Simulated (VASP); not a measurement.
# InSb (Pmm2) in VASP: further runs

Runs on InSb. Level: PBE. Tasks: single point.

All numbers are computed with VASP 6.6.1; they aren't measurements. Logs are shortened: lines on timing, memory, paths and dates and some standing lists are left out, and cuts for length are marked.

**1. The cell of the first run**

The typed cell holds 2 atoms: a = 3.091 Å, b = 6.234 Å, c = 3.245 Å, α = 90.00°, β = 90.00°, γ = 90.00°.

**2. Single point, PBE (strain +0.000 along x and y, +0.050 along z)**

The input, INCAR:

```
  PREC = Accurate
  ENCUT = 520
  EDIFF = 1E-6
  ISMEAR = 0
  SIGMA = 0.15
  LREAL = False
  LASPH = True
  NELM = 80
  ALGO = Normal
  ISIF = 2
  LWAVE = False
  LCHARG = False
  GGA = PE
  NBANDS = 16
```

The input, KPOINTS:

```
regular mesh
0
Gamma
  20 10 20
```

The input, POSCAR:

```
InSb
1.0
    3.0910243995      0.0000000000      0.0000000000
    0.0000000000      6.2338261872      0.0000000000
    0.0000000000      0.0000000000      3.2452863072
In Sb
1 1
Direct
    0.0000000000      0.0000000000      0.1245711321
    0.0000000000      0.5000000000      0.1254288679
```

Potentials or basis: VASP PAW PBE potentials, release 64 (In_d, Sb).

On the command line:

```
$ cat potpaw_PBE.64/In_d/POTCAR potpaw_PBE.64/Sb/POTCAR > POTCAR
$ mpirun -np 1 vasp_std > vasp.out
```

OUTCAR:

```text
PREC = Accurate
   ENCUT = 520
   EDIFF = 1E-6
   ISMEAR = 0
   LREAL = False
   LASPH = True
   NELM = 80
   ISIF = 2
   GGA = PE

 ion  position               nearest neighbor table
   1  0.000  0.000  0.125-   2 3.12   2 3.12
   2  0.000  0.500  0.125-   1 3.12   1 3.12

  LATTYP: Found a simple orthorhombic cell.
 ALAT       =     3.0910243995
 B/A-ratio  =     1.0499064025
 C/A-ratio  =     2.0167508830

  Lattice vectors:

 A1 = (  -3.0910243995,   0.0000000000,   0.0000000000)
 A2 = (   0.0000000000,   0.0000000000,   3.2452863072)
 A3 = (   0.0000000000,   6.2338261872,   0.0000000000)

Analysis of symmetry for initial positions (statically):
=====================================================================
 Subroutine PRICEL returns:
 Original cell was already a primitive cell.

 Routine SETGRP: Setting up the symmetry group for a
 simple orthorhombic supercell.

 Subroutine GETGRP returns: Found  4 space group operations
 (whereof  4 operations were pure point group operations)
 out of a pool of  8 trial point group operations.

The static configuration has the point symmetry C_2v.

Analysis of symmetry for dynamics (positions and initial velocities):
=====================================================================
 Subroutine PRICEL returns:
 Original cell was already a primitive cell.

 Routine SETGRP: Setting up the symmetry group for a
 simple orthorhombic supercell.

 Subroutine GETGRP returns: Found  4 space group operations
 (whereof  4 operations were pure point group operations)
 out of a pool of  8 trial point group operations.

The dynamic configuration has the point symmetry C_2v.

 Subroutine INISYM returns: Found  4 space group operations
 (whereof  4 operations are pure point group operations),
 and found     1 'primitive' translations

----------------------------------------------------------------------------------------

                                     Primitive cell

  volume of cell :      62.5331

  direct lattice vectors                    reciprocal lattice vectors
     3.091024400  0.000000000  0.000000000     0.323517343  0.000000000  0.000000000
     0.000000000  6.233826187  0.000000000     0.000000000  0.160415124  0.000000000
     0.000000000  0.000000000  3.245286307     0.000000000  0.000000000  0.308139223

  length of vectors
     3.091024400  6.233826187  3.245286307     0.323517343  0.160415124  0.308139223

  position of ions in fractional coordinates (direct lattice)
     0.000000000  0.000000000  0.124571132
     0.000000000  0.500000000  0.125428868

  ion indices of the primitive-cell ions
   primitive index   ion index
                 1           1
                 2           2

----------------------------------------------------------------------------------------

 KPOINTS: regular mesh

Automatic generation of k-mesh.
 Grid dimensions read from file:
 generate k-points for:   20   10   20

 Generating k-lattice:

  Cartesian coordinates                     Fractional coordinates (reciprocal lattice)
     0.016175867  0.000000000  0.000000000     0.050000000  0.000000000  0.000000000
     0.000000000  0.016041512  0.000000000     0.000000000  0.100000000  0.000000000
     0.000000000  0.000000000  0.015406961     0.000000000  0.000000000  0.050000000

  Length of vectors
     0.016175867  0.016041512  0.015406961

  Shift w.r.t. Gamma in fractional coordinates (k-lattice)
     0.000000000  0.000000000  0.000000000

 Subroutine IBZKPT returns following result:
 ===========================================

 Found    726 irreducible k-points:

 Following reciprocal coordinates:
            Coordinates               Weight
  0.000000  0.000000  0.000000      1.000000
  0.050000  0.000000  0.000000      2.000000
  0.100000  0.000000  0.000000      2.000000
  0.150000  0.000000  0.000000      2.000000
  0.200000  0.000000  0.000000      2.000000
  0.250000  0.000000  0.000000      2.000000
[... 16 lines left out ...]
  0.000000  0.200000  0.000000      2.000000
  0.050000  0.200000  0.000000      4.000000
 [... further k-points ...]
   k-points           NKPTS =    726   k-points in BZ     NKDIM =    726   number of bands    NBANDS=     16
   number of dos      NEDOS =    301   number of ions     NIONS =      2
   total plane-waves  NPLWV =  27648
   dimension x,y,z NGX =    24 NGY =   48 NGZ =   24
   dimension x,y,z NGXF=    48 NGYF=   96 NGZF=   48
   ions per type =               1   1
   NGX,Y,Z   is equivalent  to a cutoff of  12.91, 12.80, 12.29 a.u.
   NGXF,Y,Z  is equivalent  to a cutoff of  25.82, 25.60, 24.59 a.u.
 SYSTEM =  unknown system
   PREC   = accura    normal or accurate (medium, high low for compatibility)
   ISTART =      0    job   : 0-new  1-cont  2-samecut
   ICHARG =      2    charge: 1-file 2-atom 10-const
   ISPIN  =      1    spin polarized calculation?
   LNONCOLLINEAR =      F non collinear calculations
   LSORBIT =      F    spin-orbit coupling
   LASPH  =      T    aspherical Exc in radial PAW
   ENCUT  =  520.0 eV  38.22 Ry    6.18 a.u.   5.75 11.59  6.03*2*pi/ulx,y,z
   NELM   =     80;   NELMIN=  2; NELMDL= -5     # of ELM steps
   EDIFF  = 0.1E-05   stopping-criterion for ELM
   LREAL  =      F    real-space projection
   EDIFFG = 0.1E-04   stopping-criterion for IOM
   NSW    =      0    number of steps for IOM
   IBRION =     -1    ionic relax: 0-MD 1-quasi-New 2-CG
   NFREE  =      0    steps in history (QN), initial steepest desc. (CG)
   ISIF   =      2    stress and relaxation
   ISYM   =      2    0-nonsym 1-usesym 2-fastsym
   POTIM  = 0.5000    time-step for ionic-motion
   TEBEG  =    0.0;   TEEND  =   0.0 temperature during run
   PSTRESS=    0.0 pullay stress
   NELECT =      18.0000    total number of electrons
   NUPDOWN=      -1.0000    fix difference up-down
   EMIN   =  10.00;   EMAX   =-10.00  energy-range for DOS
   EFERMI =   0.00;   METHOD = LEGACY
   ISMEAR =     0;   SIGMA  =   0.15  broadening in eV -4-tet -1-fermi 0-gaus
   EFERMI_NEDOS =   21; number of points for ismear=-14 and -15
   IALGO  =     38    algorithm
   IMIX   =      4    mixing-type and parameters
     AMIX     =   0.40;   BMIX     =  1.00
     AMIX_MAG =   1.60;   BMIX_MAG =  1.00
  volume/ion in A,a.u.               =      31.27       211.00
  Fermi-wavevector in a.u.,A,eV,Ry     =   1.080925  2.042652 15.897036  1.168399
  Thomas-Fermi vector in A             =   2.216929
   LORBIT       =      0    0 simple, 1 ext, 2 COOP (PROOUT), +10 PAW based schemes
   GGA     = PE    functional components
   LHFCALC =     F    Hartree Fock is set to
   AEXX    =    0.0000 exact exchange contribution
   IVDW    =     0    specifies the selected vdW correction
   LEPSILON=     F    determine dielectric tensor
   LRPA    =     F    only Hartree local field effects (RPA)
 non-spin polarized calculation
 Gauss-broadening in eV      SIGMA  =   0.15
  energy-cutoff  :      520.00
  volume of cell :       62.53
 maximum number of plane-waves:      1726
 NGX is ok and might be reduce to    24
   NGX = 11   NGY = 23   NGZ = 13

 number of electron      17.9999992 magnetization

 Free energy of the ion-electron system (eV)
  ---------------------------------------------------
  ext. energy  EPLUGINS =         0.00000000
  ---------------------------------------------------
  free energy    TOTEN  =        -6.54543604 eV

  energy without entropy =       -6.53204635  energy(sigma->0) =       -6.53874119

 E-fermi :   5.9773     XC(G=0):  -9.3843

 val. band max:        5.9750761960   @ k =   0.1500   0.1000   0.2000
 cond. band min:       5.9788540342   @ k =   0.2000   0.4000   0.3500
 fundamental gap:      0.0037778382
 Fermi energy:         5.9772993607

 k-point     1 :       0.0000    0.0000    0.0000
  band No.  band energies     occupation
      1      -8.8532      2.00000
      2      -8.6530      2.00000
      3      -8.3931      2.00000
      4      -8.3474      2.00000
      5      -8.3085      2.00000
      6      -5.1301      2.00000
[... 8 lines left out ...]
     15      15.0466      0.00000
     16      15.3857      0.00000

 k-point     2 :       0.0500    0.0000    0.0000
  band No.  band energies     occupation
      1      -8.8424      2.00000
      2      -8.6501      2.00000
      3      -8.3926      2.00000
      4      -8.3531      2.00000
      5      -8.3130      2.00000
      6      -5.0926      2.00000
[... 8 lines left out ...]
     15      14.7833      0.00000
     16      15.6275      0.00000

 k-point     3 :       0.1000    0.0000    0.0000
  band No.  band energies     occupation
      1      -8.8124      2.00000
      2      -8.6405      2.00000
      3      -8.3911      2.00000
      4      -8.3695      2.00000
      5      -8.3261      2.00000
      6      -4.9803      2.00000
[... 8 lines left out ...]
     15      15.0470      0.00000
     16      15.8291      0.00000

 k-point     4 :       0.1500    0.0000    0.0000
  band No.  band energies     occupation
      1      -8.7702      2.00000
      2      -8.6212      2.00000
      3      -8.3949      2.00000
      4      -8.3889      2.00000
      5      -8.3465      2.00000
      6      -4.7942      2.00000
[... 8 lines left out ...]
     15      14.6529      0.00000
     16      15.2484      0.00000
[... 324 lines left out ...]
 k-point    22 :       0.5000    0.1000    0.0000
  band No.  band energies     occupation
      1      -8.6519      2.00000
      2      -8.5712      2.00000
      3      -8.4900      2.00000
      4      -8.3725      2.00000
      5      -8.2979      2.00000
      6      -2.5002      2.00000
[... 8 lines left out ...]
     15      16.4389      0.00000
     16      16.6033      0.00000

 k-point    23 :       0.0000    0.2000    0.0000
  band No.  band energies     occupation
      1      -8.8531      2.00000
      2      -8.6473      2.00000
      3      -8.3933      2.00000
      4      -8.3476      2.00000
      5      -8.3084      2.00000
      6      -5.0881      2.00000
[... 8 lines left out ...]
     15      14.7513      0.00000
     16      16.2558      0.00000

 k-point    24 :       0.0500    0.2000    0.0000
  band No.  band energies     occupation
      1      -8.8424      2.00000
      2      -8.6445      2.00000
      3      -8.3928      2.00000
      4      -8.3533      2.00000
      5      -8.3130      2.00000
      6      -5.0506      2.00000
[... 8 lines left out ...]
     15      15.1510      0.00000
     16      16.2729      0.00000

 [... further k-points ...]
[... 5 lines left out ...]
  --------------------------------------------------------------------------------------
  -------------------------------------------------------------------------------------
  Total       -0.3591521     -0.2812143     -1.4366216      0.0000000      0.0000000      0.0000000
  in kB       -9.2019291     -7.2050640    -36.8080514      0.0000000      0.0000000      0.0000000
  external PRESSURE =     -17.7383482 kB  Pullay stress =       0.0000000 kB

 VOLUME and BASIS-vectors are now :
 -----------------------------------------------------------------------------
  energy-cutoff  :      520.00
  volume of cell :       62.53
      direct lattice vectors                 reciprocal lattice vectors
     3.091024400  0.000000000  0.000000000     0.323517343  0.000000000  0.000000000
     0.000000000  6.233826187  0.000000000     0.000000000  0.160415124  0.000000000
     0.000000000  0.000000000  3.245286307     0.000000000  0.000000000  0.308139223

 POSITION                                       TOTAL-FORCE (eV/Angst)
 -----------------------------------------------------------------------------------
      0.00000      0.00000      0.40427         0.000000      0.000000     -0.000081
      0.00000      3.11691      0.40705         0.000000      0.000000      0.000081
 -----------------------------------------------------------------------------------
    total drift:                                0.000000      0.000000     -0.000059

  FREE ENERGIE OF THE ION-ELECTRON SYSTEM (eV)
  ---------------------------------------------------
  free  energy   TOTEN  =        -6.5454360415 eV

  energy  without entropy=       -6.5320463466  energy(sigma->0) =       -6.53874119
```

Wall time 6.5 min (1 thread of Intel Xeon 8259CL, shared host); peak memory 0.8 GiB.

Results:

```
Free energy            : -6.5454 eV
Pressure               : -1.8 GPa
Band gap on the k mesh : zero (bands 9 and 10 overlap by 4.65 eV)
```

Caveat: the cell differs from its parent crystal (strain +0.000 along x and y, +0.050 along z); spin-orbit coupling is left out, which moves the levels of the heavy elements.

(Continued in part 2 of 3.)
